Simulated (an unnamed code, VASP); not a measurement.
## One calculation of MgSnSb2, two programs

The input INCAR:

```
SYSTEM = MgSnSb2
PREC     = Accurate       ! precision mode
ENCUT    = 600            ! plane-wave cutoff, eV
EDIFF    = 1E-6           ! SCF threshold, eV
ISMEAR   = -1             ! smearing method
SIGMA    = 0.02           ! smearing width, eV
LREAL    = .FALSE.        ! projectors in reciprocal space
LASPH    = .TRUE.         ! aspherical terms in the spheres
NELM     = 120            ! most SCF steps
ALGO     = Normal         ! electronic algorithm
ISIF     = 2              ! what is computed and relaxed
LWAVE    = .FALSE.        ! write WAVECAR
LCHARG   = .TRUE.         ! write CHGCAR
GGA      = PE             ! functional
LELF     = .TRUE.         ! ELF
LVHAR    = .TRUE.       
NBANDS   = 21             ! bands
GGA_COMPAT= .FALSE.
```

The input KPOINTS:

```
regular mesh
0
G
  6 6 4
  0 0 0
```

File POSCAR:

```
MgSnSb2
1.0
    4.6286143573      0.0000000000      0.0000000000
   -2.3143071787      4.0084976178      0.0000000000
    0.0000000000      0.0000000000      7.5251847826
Mg Sn Sb
1 1 2
Direct
    0.3333333333      0.6666666667     -0.0294816799
    0.6666666667      0.3333333333      0.5242701676
    0.3333333333      0.6666666667      0.3635509170
    0.6666666667      0.3333333333      0.8916605953
```

Input for the unnamed code:

```yaml
crystal:
  lattice:
    - [4.6286143573, 0.0, 0.0]
    - [-2.3143071787, 4.0084976178, 0.0]
    - [0.0, 0.0, 7.5251847826]
  atoms:
    - { symbol: Mg, position: [0.3333333333, 0.6666666667, -0.0294816799] }
    - { symbol: Sn, position: [0.6666666667, 0.3333333333, 0.5242701676] }
    - { symbol: Sb, position: [0.3333333333, 0.6666666667, 0.363550917] }
    - { symbol: Sb, position: [0.6666666667, 0.3333333333, 0.8916605953] }
kpoints:
  mp_grid: { grid: [6, 6, 4] }
  band_path:
    path:
      - [[0.0, 0.0, 0.0], [0.5, -1.645937404718e-17, -3.33436220898e-18], [0.3333333333333, 0.3333333333333, -2.22290813932e-18], [0.0, 0.0, 0.0], [1.51818702031e-35, -2.782694356656e-35, 0.5], [0.5, -1.61428671922e-17, 0.5], [0.3333333333333, 0.3333333333333, 0.5], [1.51818702031e-35, -2.782694356656e-35, 0.5]]
      - [[0.5, -1.61428671922e-17, 0.5], [0.5, -1.645937404718e-17, -3.33436220898e-18]]
      - [[0.3333333333333, 0.3333333333333, 0.5], [0.3333333333333, 0.3333333333333, -2.22290813932e-18]]
    npoints: 10
hamiltonian:
  xc: pbe
scf:
  occupations: { method: fermi_dirac, width: 0.02 }
  n_extra_bands: 5
output:
  forces: true
  stress: true
  eigenvalues: true
  write_density: true
  write_potential: true
  elf: true
  volumetric_format: npy
```

Alike in both runs: task single point; functional PBE; k mesh 6 × 6 × 4; occupations fermi-dirac, width 0.02 eV; no spin polarisation.

|  | VASP | unnamed code |
| --- | --- | --- |
| version | VASP 6.6.1 | unnamed code |
| potentials or method | VASP PAW PBE potentials, release 64 (Mg, Sn_d, Sb) | plane waves, PAW |
| plane-wave cutoff (eV) | 600 | 420 |
| valence electrons in the cell | 26 | 54 |

The unnamed code gave:

- pressure (GPa): 1.1
- rms of the force components (eV/Å): 0.063

**Question.** What did VASP give for the same quantities?

**Answer.** Pressure (GPa): 1.2; rms of the force components (eV/Å): 0.068.

Atom by atom the forces differ by 0.007 eV/Å (rms over components). VASP's potentials hold 26 valence electrons a cell and the unnamed code's 54, so a difference there can come from the potentials and not from the codes.

Spin-orbit coupling is off throughout.

Time and hardware:

- unnamed code: 32 s of wall time on 2 threads of an Intel Xeon at 2.5 GHz (Skylake/Cascade Lake), started by `dft run input.yaml --threads 2 --pin off --max-ram 2211MiB --backend cpu --events-out ev --progress --plain --runs-dir out`.

Each run was timed once on a host shared with other jobs, which can slow it. A time includes anything else that the run computed. The unnamed code was a development build. These times show the scale of the cost.
